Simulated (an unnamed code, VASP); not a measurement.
# Two plane-wave programs on CuOs2

```xyz
3
Lattice="4.3279 0.0000 0.0000 -2.1639 3.7481 0.0000 0.0000 0.0000 2.6472" Properties=species:S:1:pos:R:3 pbc="T T T"
Cu    0.0000    0.0000    0.0000
Os    0.0000    2.4987    1.3236
Os    2.1639    1.2494    1.3236
```

Alike in both runs: functional PBE; k mesh 12 × 12 × 18; occupations gaussian, width 0.1 eV; no spin polarisation.

The unnamed code relaxed the structure, and its values are those at the end. VASP's run is a single point on that final structure, the one shown.

|  | VASP | unnamed code |
| --- | --- | --- |
| version | VASP 6.6.1 | unnamed code |
| potentials or method | VASP PAW PBE potentials, release 64 (Cu_sv_GW, Os_sv_GW) | scalar-relativistic, plane waves, PAW |
| plane-wave cutoff (eV) | 820 | 420 |
| valence electrons in the cell | 51 | 51 |

The unnamed code gave:

| Item | Value |
| --- | --- |
| gap on the k mesh at the Fermi level (eV) | none |
| pressure (GPa) | 0.0 |

Task: Estimate VASP's values.

Result: gap on the k mesh at the Fermi level (eV): none; pressure (GPa): -0.4.

A gap of «none» marks a metal or a gap that the smearing closes.

Spin-orbit coupling is off throughout.

Time and hardware:

- unnamed code: 32 s of wall time on 1 thread of an Intel Xeon 6975P-C (Granite Rapids), started by `dft run input.yaml --threads 1 --pin off --max-ram 2560MiB --backend cpu --events-out ev --progress --plain --runs-dir out`.

Each run was timed once on a shared host, so it is rough. The unnamed code's time covers its whole relaxation, of 5 steps. The unnamed code was a development build.
